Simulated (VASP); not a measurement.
# Pt: single point with PBEsol

Crystal: Pt.

```
CELL_PARAMETERS angstrom
2.73091 0.00000 0.00000
-1.36546 2.36504 0.00000
0.00000 0.00000 4.69332
ATOMIC_POSITIONS crystal
Pt 0.66667 0.33333 0.75000
Pt 0.33333 0.66667 0.25000
```

This isn't the form of Pt at room conditions, which is fcc.

```json
{
  "Program": "VASP 6.6.1",
  "Task": "single point",
  "Functional": "PBEsol",
  "Potentials or basis": "VASP PAW PBE potentials, release 64 (Pt)",
  "Cutoff": "500 eV",
  "k mesh": "12 × 12 × 6",
  "Occupations": "fermi-dirac, width 0.1 eV",
  "Spin": "no spin polarisation",
  "Dipole correction": "no",
  "Further INCAR settings": "ALGO = Normal; EDIFF = 1e-06; NBANDS = 17"
}
```

```json
{
 "Pressure": "-0.4 GPa",
 "Band gap on the k mesh": "zero (bands 10 and 11 overlap by 1.37 eV)"
}
```

Stress tensor (GPa, compression positive):
```
-0.30  0.00  0.00
 0.00 -0.30  0.00
 0.00  0.00 -0.49
```

Levels at points of the mesh, in eV from the Fermi level:
```csv
k point,band 7,band 8,band 9,band 10,band 11,band 12,band 13,band 14
"(0.00, 0.00, 0.00)",-3.25,-2.00,-2.00,-0.91,-0.25,-0.25,5.03,14.97
"(0.50, 0.00, 0.00)",-2.88,0.04,0.28,0.51,2.30,3.81,7.43,9.04
"(0.00, 0.00, 0.50)",-3.66,-3.66,-0.86,-0.86,-0.86,-0.86,12.36,12.36
"(0.50, 0.00, 0.50)",-0.98,-0.98,0.41,0.41,1.64,1.64,6.68,6.68
```

It took 30 s on 1 thread of Intel(R) Xeon(R) Processor (Emerald Rapids), with other jobs on the host, peak memory 0.16 GiB.

Caveat: the PAW data sets were made with another functional, which shifts forces and pressure a little; spin-orbit coupling is left out, which moves the levels of the heavy elements.
